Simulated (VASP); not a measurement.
# Al (P6_3/mmc) in VASP: further runs

Al is run at these levels: PBEsol; tasks: single point.

Everything below comes from runs of VASP 6.6.1. Logs are shortened: lines on timing, memory, paths and dates and some standing lists are left out, and cuts for length are marked.

### Step 1. The cell of the first run

It takes space group P6_3/mmc (No. 194, hexagonal). Conventional cell: a = 2.850 Å, b = 2.850 Å, c = 4.787 Å, α = 90.00°, β = 90.00°, γ = 120.00°. Al (site symmetry -6m2) has 12 Al at 2.85 to 2.90 Å within 3.8 Å.

This isn't the form of Al at room conditions, which is fcc.

### Step 2. Single point, PBEsol

Input file INCAR:

```
SYSTEM = Al
PREC = Accurate
ENCUT = 520
EDIFF = 1E-6
ISMEAR = 0
SIGMA = 0.15
LREAL = .FALSE.
LASPH = .TRUE.
NELM = 80
ALGO = Normal
ISIF = 2
LWAVE = .FALSE.
LCHARG = .TRUE.
GGA = PS
LELF = .TRUE.
LVHAR = .TRUE.
NBANDS = 10
```

Input file KPOINTS:

```
Automatic mesh
0
G
  18 18 10
  0 0 0
```

Input file POSCAR:

```
Al
1.0
    2.8496988417      0.0000000000      0.0000000000
   -1.4248494208      2.4679115900      0.0000000000
    0.0000000000      0.0000000000      4.7867000000
Al
2
Direct
    0.6666666667      0.3333333333      0.7500000000
    0.3333333333      0.6666666667      0.2500000000
```

Potentials or basis: VASP PAW PBE potentials, release 64 (Al).

Started as:

```sh
$ cat potpaw_PBE.64/Al/POTCAR > POTCAR
$ mpirun -np 1 vasp_std > vasp.out
```

OUTCAR:

```text
SYSTEM = Al
   PREC = Accurate
   ENCUT = 520
   EDIFF = 1E-6
   ISMEAR = 0
   LREAL = .FALSE.
   LASPH = .TRUE.
   NELM = 80
   ISIF = 2
   GGA = PS

 ion  position               nearest neighbor table
   1  0.667  0.333  0.750-   2 2.90   2 2.90   2 2.90   2 2.90   2 2.90   2 2.90
   2  0.333  0.667  0.250-   1 2.90   1 2.90   1 2.90   1 2.90   1 2.90   1 2.90

  LATTYP: Found a hexagonal cell.
 ALAT       =     2.8496988417
 C/A-ratio  =     1.6797213551

  Lattice vectors:

 A1 = (   2.8496988417,   0.0000000000,   0.0000000000)
 A2 = (  -1.4248494208,   2.4679115900,   0.0000000000)
 A3 = (   0.0000000000,   0.0000000000,   4.7867000000)

Analysis of symmetry for initial positions (statically):
=====================================================================
 Subroutine PRICEL returns:
 Original cell was already a primitive cell.

 Routine SETGRP: Setting up the symmetry group for a
 hexagonal supercell.

 Subroutine GETGRP returns: Found 24 space group operations
 (whereof 12 operations were pure point group operations)
 out of a pool of 24 trial point group operations.

The static configuration has the point symmetry D_3d.
 The point group associated with its full space group is D_6h.

Analysis of symmetry for dynamics (positions and initial velocities):
=====================================================================
 Subroutine PRICEL returns:
 Original cell was already a primitive cell.

 Routine SETGRP: Setting up the symmetry group for a
 hexagonal supercell.

 Subroutine GETGRP returns: Found 24 space group operations
 (whereof 12 operations were pure point group operations)
 out of a pool of 24 trial point group operations.

The dynamic configuration has the point symmetry D_3d.
 The point group associated with its full space group is D_6h.

 Subroutine INISYM returns: Found 24 space group operations
 (whereof 12 operations are pure point group operations),
 and found     1 'primitive' translations

----------------------------------------------------------------------------------------

                                     Primitive cell

  volume of cell :      33.6639

  direct lattice vectors                    reciprocal lattice vectors
     2.849698842  0.000000000  0.000000000     0.350914274  0.202600451  0.000000000
    -1.424849421  2.467911590  0.000000000     0.000000000  0.405200901  0.000000000
     0.000000000  0.000000000  4.786700000     0.000000000  0.000000000  0.208912194

  length of vectors
     2.849698842  2.849698842  4.786700000     0.405200901  0.405200901  0.208912194

  position of ions in fractional coordinates (direct lattice)
     0.666666667  0.333333333  0.750000000
     0.333333333  0.666666667  0.250000000

  ion indices of the primitive-cell ions
   primitive index   ion index
                 1           1
                 2           2

----------------------------------------------------------------------------------------

 KPOINTS: Automatic mesh

Automatic generation of k-mesh.
 Grid dimensions read from file:
 generate k-points for:   18   18   10

 Generating k-lattice:

  Cartesian coordinates                     Fractional coordinates (reciprocal lattice)
     0.019495237  0.011255581  0.000000000     0.055555556  0.000000000  0.000000000
     0.000000000  0.022511161  0.000000000     0.000000000  0.055555556  0.000000000
     0.000000000  0.000000000  0.020891219     0.000000000  0.000000000  0.100000000

  Length of vectors
     0.022511161  0.022511161  0.020891219

  Shift w.r.t. Gamma in fractional coordinates (k-lattice)
     0.000000000  0.000000000  0.000000000

 Subroutine IBZKPT returns following result:
 ===========================================

 Found    222 irreducible k-points:

 Following reciprocal coordinates:
            Coordinates               Weight
  0.000000  0.000000  0.000000      1.000000
  0.055556 -0.000000  0.000000      6.000000
  0.111111 -0.000000  0.000000      6.000000
  0.166667 -0.000000  0.000000      6.000000
  0.222222 -0.000000  0.000000      6.000000
  0.277778 -0.000000  0.000000      6.000000
[... 16 lines left out ...]
  0.333333  0.111111  0.000000     12.000000
  0.388889  0.111111  0.000000     12.000000
 [... further k-points ...]
   k-points           NKPTS =    222   k-points in BZ     NKDIM =    222   number of bands    NBANDS=     10
   number of dos      NEDOS =    301   number of ions     NIONS =      2
   total plane-waves  NPLWV =  20736
   dimension x,y,z NGX =    24 NGY =   24 NGZ =   36
   dimension x,y,z NGXF=    48 NGYF=   48 NGZF=   72
   ions per type =               2
   NGX,Y,Z   is equivalent  to a cutoff of  14.00, 14.00, 12.50 a.u.
   NGXF,Y,Z  is equivalent  to a cutoff of  28.00, 28.00, 25.01 a.u.
 SYSTEM =  Al
   PREC   = accura    normal or accurate (medium, high low for compatibility)
   ISTART =      0    job   : 0-new  1-cont  2-samecut
   ICHARG =      2    charge: 1-file 2-atom 10-const
   ISPIN  =      1    spin polarized calculation?
   LNONCOLLINEAR =      F non collinear calculations
   LSORBIT =      F    spin-orbit coupling
   LASPH  =      T    aspherical Exc in radial PAW
   ENCUT  =  520.0 eV  38.22 Ry    6.18 a.u.   5.30  5.30  8.90*2*pi/ulx,y,z
   NELM   =     80;   NELMIN=  2; NELMDL= -5     # of ELM steps
   EDIFF  = 0.1E-05   stopping-criterion for ELM
   LREAL  =      F    real-space projection
   EDIFFG = 0.1E-04   stopping-criterion for IOM
   NSW    =      0    number of steps for IOM
   IBRION =     -1    ionic relax: 0-MD 1-quasi-New 2-CG
   NFREE  =      0    steps in history (QN), initial steepest desc. (CG)
   ISIF   =      2    stress and relaxation
   ISYM   =      2    0-nonsym 1-usesym 2-fastsym
   POTIM  = 0.5000    time-step for ionic-motion
   TEBEG  =    0.0;   TEEND  =   0.0 temperature during run
   PSTRESS=    0.0 pullay stress
   NELECT =       6.0000    total number of electrons
   NUPDOWN=      -1.0000    fix difference up-down
   EMIN   =  10.00;   EMAX   =-10.00  energy-range for DOS
   EFERMI =   0.00;   METHOD = LEGACY
   ISMEAR =     0;   SIGMA  =   0.15  broadening in eV -4-tet -1-fermi 0-gaus
   EFERMI_NEDOS =   21; number of points for ismear=-14 and -15
   IALGO  =     38    algorithm
   IMIX   =      4    mixing-type and parameters
     AMIX     =   0.40;   BMIX     =  1.00
     AMIX_MAG =   1.60;   BMIX_MAG =  1.00
  volume/ion in A,a.u.               =      16.83       113.59
  Fermi-wavevector in a.u.,A,eV,Ry     =   0.921305  1.741015 11.548677  0.848804
  Thomas-Fermi vector in A             =   2.046707
   LORBIT       =      0    0 simple, 1 ext, 2 COOP (PROOUT), +10 PAW based schemes
   GGA     = PS    functional components
   LHFCALC =     F    Hartree Fock is set to
   AEXX    =    0.0000 exact exchange contribution
   IVDW    =     0    specifies the selected vdW correction
   LEPSILON=     F    determine dielectric tensor
   LRPA    =     F    only Hartree local field effects (RPA)
 non-spin polarized calculation
 Gauss-broadening in eV      SIGMA  =   0.15
  energy-cutoff  :      520.00
  volume of cell :       33.66
 maximum number of plane-waves:       918
 NGX is ok and might be reduce to    24
   NGX = 11   NGY = 11   NGZ = 17

 number of electron       6.0000000 magnetization

 Free energy of the ion-electron system (eV)
  ---------------------------------------------------
  ext. energy  EPLUGINS =         0.00000000
  ---------------------------------------------------
  free energy    TOTEN  =        -8.11155499 eV

  energy without entropy =       -8.10039119  energy(sigma->0) =       -8.10597309

 E-fermi :   7.7271     XC(G=0): -10.1853

 val. band max:        7.7265192612   @ k =   0.5000  -0.0000   0.1000
 cond. band min:       7.7351486298   @ k =   0.4444  -0.0000   0.0000
 fundamental gap:      0.0086293685
 Fermi energy:         7.7271356612

 k-point     1 :       0.0000    0.0000    0.0000
  band No.  band energies     occupation
      1      -3.2519      2.00000
      2       3.0511      2.00000
      3       3.0900      2.00000
      4      18.5873      0.00000
      5      18.5873      0.00000
      6      18.9456      0.00000
      7      18.9456      0.00000
      8      19.3403      0.00000
      9      20.9136      0.00000
     10      21.9341      0.00000

 k-point     2 :       0.0556   -0.0000    0.0000
  band No.  band energies     occupation
      1      -3.1770      2.00000
      2       3.1247      2.00000
      3       3.1598      2.00000
      4      16.9952      0.00000
      5      17.6587      0.00000
      6      18.6888      0.00000
      7      20.0015      0.00000
      8      20.0567      0.00000
      9      20.9163      0.00000
     10      22.1718      0.00000

 k-point     3 :       0.1111   -0.0000    0.0000
  band No.  band energies     occupation
      1      -2.9523      2.00000
      2       3.3445      2.00000
      3       3.3692      2.00000
      4      14.9281      0.00000
      5      16.7013      0.00000
      6      17.9677      0.00000
      7      19.9053      0.00000
      8      20.4478      0.00000
      9      21.2002      0.00000
     10      21.2958      0.00000

 k-point     4 :       0.1667   -0.0000    0.0000
  band No.  band energies     occupation
      1      -2.5786      2.00000
      2       3.7084      2.00000
      3       3.7183      2.00000
      4      12.8749      0.00000
      5      15.8693      0.00000
      6      17.0725      0.00000
      7      18.5943      0.00000
      8      18.6855      0.00000
      9      20.9621      0.00000
     10      21.1764      0.00000

 k-point     5 :       0.2222   -0.0000    0.0000
  band No.  band energies     occupation
      1      -2.0572      2.00000
      2       4.2069      2.00000
      3       4.2111      2.00000
      4      10.9088      0.00000
      5      15.1659      0.00000
      6      15.9516      0.00000
      7      16.7726      0.00000
      8      17.3316      0.00000
      9      20.3436      0.00000
     10      21.0812      0.00000

 k-point     6 :       0.2778   -0.0000    0.0000
  band No.  band energies     occupation
      1      -1.3897      2.00000
      2       4.8346      2.00000
      3       4.8403      2.00000
      4       9.0633      0.00000
      5      14.5479      0.00000
      6      14.5911      0.00000
      7      14.9349      0.00000
      8      16.4679      0.00000
      9      19.8351      0.00000
     10      20.4435      0.00000
[... 183 lines left out ...]
 k-point    21 :       0.2222    0.1111    0.0000
  band No.  band energies     occupation
      1      -1.1678      2.00000
      2       5.0438      2.00000
      3       5.0490      2.00000
      4       9.2658      0.00000
      5      11.6761      0.00000
      6      15.0753      0.00000
      7      15.1838      0.00000
      8      17.5381      0.00000
      9      17.8816      0.00000
     10      19.1867      0.00000

 k-point    22 :       0.2778    0.1111    0.0000
  band No.  band energies     occupation
      1      -0.3577      2.00000
      2       5.7334      2.00000
      3       5.8092      2.00000
      4       7.6155      1.70739
      5      11.1500      0.00000
      6      13.3893      0.00000
      7      13.6411      0.00000
      8      17.1202      0.00000
      9      17.3448      0.00000
     10      18.7817      0.00000

 k-point    23 :       0.3333    0.1111    0.0000
  band No.  band energies     occupation
      1       0.5932      2.00000
      2       5.5830      2.00000
      3       6.7087      2.00000
      4       7.0472      2.00000
      5      10.6717      0.00000
      6      11.8152      0.00000
      7      12.2879      0.00000
      8      16.8180      0.00000
      9      16.9718      0.00000
     10      18.4785      0.00000

 k-point    24 :       0.3889    0.1111    0.0000
  band No.  band energies     occupation
      1       1.6805      2.00000
      2       4.2404      2.00000
      3       7.7246      1.01889
      4       7.9044      0.09464
      5      10.0093      0.00000
      6      10.3898      0.00000
      7      11.3853      0.00000
      8      16.6352      0.00000
      9      16.7504      0.00000
     10      18.2924      0.00000

 [... further k-points ...]

------------------------ aborting loop because EDIFF is reached ----------------------------------------

  FORCE on cell =-STRESS in cart. coord.  units (eV):
  Direction    XX          YY          ZZ          XY          YZ          ZX
  --------------------------------------------------------------------------------------
  -------------------------------------------------------------------------------------
  Total       -0.4453124     -0.4453124     -0.5072811     -0.0000000     -0.0000000      0.0000000
  in kB      -21.1938854    -21.1938854    -24.1431807     -0.0000000     -0.0000000      0.0000000
  external PRESSURE =     -22.1769839 kB  Pullay stress =       0.0000000 kB

 VOLUME and BASIS-vectors are now :
 -----------------------------------------------------------------------------
  energy-cutoff  :      520.00
  volume of cell :       33.66
      direct lattice vectors                 reciprocal lattice vectors
     2.849698842  0.000000000  0.000000000     0.350914274  0.202600451  0.000000000
    -1.424849421  2.467911590  0.000000000     0.000000000  0.405200901  0.000000000
     0.000000000  0.000000000  4.786700000     0.000000000  0.000000000  0.208912194

 POSITION                                       TOTAL-FORCE (eV/Angst)
 -----------------------------------------------------------------------------------
      1.42485      0.82264      3.59002        -0.000000     -0.000000      0.000000
     -0.00000      1.64527      1.19667         0.000000      0.000000      0.000000
 -----------------------------------------------------------------------------------
    total drift:                                0.000000     -0.000000     -0.000000

  FREE ENERGIE OF THE ION-ELECTRON SYSTEM (eV)
  ---------------------------------------------------
  free  energy   TOTEN  =        -8.1115549868 eV

  energy  without entropy=       -8.1003911893  energy(sigma->0) =       -8.10597309
```

Wall time 59 s (1 thread of Intel Xeon 8259CL, shared host); peak memory 0.19 GiB.

What came out:

* Free energy: -8.1116 eV
* Pressure: -2.2 GPa
* Band gap on the k mesh: zero (bands 3 and 4 overlap by 6.99 eV)

Levels at points of the mesh, in eV from the Fermi level:
| k point | band 1 | band 2 | band 3 | band 4 | band 5 | band 6 | band 7 |
| --- | --- | --- | --- | --- | --- | --- | --- |
| (0.00, 0.00, 0.00) | -10.98 | -4.68 | -4.64 | 10.86 | 10.86 | 11.22 | 11.22 |
| (0.50, 0.00, 0.00) | -5.12 | -4.96 | 0.62 | 0.86 | 1.49 | 1.53 | 5.84 |
| (0.00, 0.00, 0.50) | -9.37 | -9.37 | 2.90 | 2.90 | 12.04 | 12.04 | 12.04 |
| (0.50, 0.00, 0.50) | -3.80 | -3.80 | -3.12 | -3.12 | 7.22 | 7.22 | 7.51 |

Caveat: the PAW data sets were made with another functional, which shifts forces and pressure a little.

(Continued in part 2 of 2.)
